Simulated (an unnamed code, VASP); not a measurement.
**TaN: VASP beside the unnamed code**

INCAR

```
SYSTEM = TaN
PREC = Accurate
ENCUT = 700
EDIFF = 1E-6
ISMEAR = 0
SIGMA = 0.15
LREAL = .False.
LASPH = .True.
NELM = 120
ALGO = Normal
ISIF = 2
LWAVE = .False.
LCHARG = .False.
NBANDS = 16
GGA_COMPAT = .False.
```

The input KPOINTS:

```
Automatic mesh
0
Gamma
  18 18 18
  0 0 0
```

Contents of POSCAR:

```
TaN
1.0
    0.0000000000      2.1453515913      2.1742693740
    2.1453515913      0.0000000000      2.1742693740
    2.1453515913      2.1453515913      0.0000000000
Ta N
1 1
Direct
    0.4956387160      0.5043612840      0.5043612840
    0.0563407651     -0.0563407651     -0.0563407651
```

Input for the unnamed code:

```yaml
crystal:
  lattice:
    - [0.0, 2.1453515913, 2.174269374]
    - [2.1453515913, 0.0, 2.174269374]
    - [2.1453515913, 2.1453515913, 0.0]
  atoms:
    - { symbol: Ta, position: [0.495638716, 0.504361284, 0.504361284] }
    - { symbol: "N", position: [0.0563407651, -0.0563407651, -0.0563407651] }
basis:
  ecutwfc: 520.0
kpoints:
  mp_grid: { grid: [18, 18, 18] }
hamiltonian:
  xc: lda
scf:
  occupations: { method: gaussian, width: 0.15 }
output:
  forces: true
  stress: true
  eigenvalues: true
```

Change from the starting cell: mode 4 frozen in at -0.245 Å, equal normal strain along x and y -0.0133.

Alike in both runs: task single point; functional LDA; k mesh 18 × 18 × 18; occupations gaussian, width 0.15 eV; no spin polarisation.

|  | VASP | unnamed code |
| --- | --- | --- |
| version | VASP 6.6.1 | unnamed code |
| potentials or method | VASP PAW LDA potentials, release 64 (Ta_sv_GW, N) | scalar-relativistic, plane waves, PAW |
| plane-wave cutoff (eV) | 700 | 520 |
| valence electrons in the cell | 18 | 18 |

```tsv
	VASP	unnamed code	unnamed code less VASP
gap on the k mesh at the Fermi level (eV)	none	none	-
pressure (GPa)	27.2	25.6	-1.59
traceless stress, the component that is largest in VASP (GPa)	32.45	31.80	-0.647
rms of the force components (eV/Å)	2.373	2.317	-0.0556
```

LDA's correlation is that of Perdew and Zunger in VASP and of Perdew and Wang (1992) in the unnamed code. Atom by atom the forces differ by 0.056 eV/Å (rms over components). A gap of «none» marks a metal or a gap that the smearing closes.

Neither program's run includes spin-orbit coupling.

How long it took:

|  | VASP | unnamed code |
| --- | --- | --- |
| wall time | not given | 12 s |
| run on | 1 core | 1 thread |
| processor | Intel Xeon Platinum 8375C (Ice Lake) | Intel Xeon 6975P-C (Granite Rapids) |
| launch command | `mpirun -np 1 vasp_std > vasp.out` | `dft run input.yaml --threads 1 --pin off --max-ram 2048MiB --backend cpu --events-out ev --progress --plain --runs-dir out` |

Each time is that of a single run on a host shared with other jobs, which can slow it. A time includes anything else that the run computed. The unnamed code was a development build. These times show the scale of the cost.
